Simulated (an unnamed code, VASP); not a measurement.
# Al5Ni3Pd2 in VASP and in the unnamed code

```
CELL_PARAMETERS angstrom
2.96052 0.00005 0.00015
0.00005 2.96066 0.00007
-0.00120 -0.00049 14.94750
ATOMIC_POSITIONS crystal
Al 0.49999 0.50000 0.78165
Al 0.49998 0.50001 0.00000
Al 0.49999 0.50000 0.21835
Al 0.50001 0.50001 0.40589
Al 0.50000 0.49999 0.59411
Ni 0.99999 0.99999 0.68767
Ni 0.00000 0.00001 0.31233
Ni 0.00001 0.00000 0.50000
Pd 0.00002 0.00000 0.89083
Pd 0.00001 0.99998 0.10916
```

Change from the starting cell: cell x1, atoms moved at random (sigma 0.1 Å) and cell strained at random (1.5 %), then relaxed without symmetry.

Alike in both runs: functional PBE; k mesh 8 × 8 × 2; occupations gaussian, width 0.2 eV; no spin polarisation.

The unnamed code relaxed the structure, and its values are those at the end. VASP's run is a single point on that final structure, the one shown.

```csv
,VASP,unnamed code
version,VASP 6.6.1,unnamed code
potentials or method,"VASP PAW PBE potentials, release 64 (Al, Ni, Pd)","scalar-relativistic, plane waves, PAW"
plane-wave cutoff (eV),600,420
valence electrons in the cell,65,105
```

|  | VASP | unnamed code | unnamed code less VASP |
| --- | --- | --- | --- |
| gap on the k mesh at the Fermi level (eV) | none | none | - |
| pressure (GPa) | -0.1 | 0.0 | +0.09 |

A gap of «none» marks a metal or a gap that the smearing closes. VASP's potentials hold 65 valence electrons a cell and the unnamed code's 105, so a difference there can come from the potentials and not from the codes.

Time and hardware:

- unnamed code: 160 s of wall time on 4 threads of an Intel Xeon at 2.5 GHz (Skylake/Cascade Lake), started by `dft run input.yaml --threads 4 --pin off --max-ram 8192MiB --backend cpu --events-out ev --progress --plain --runs-dir out`.

Each time is that of a single run on a host shared with other jobs, which can slow it. The unnamed code's time covers its whole relaxation, of 6 steps. The unnamed code was a development build. These times show the scale of the cost.
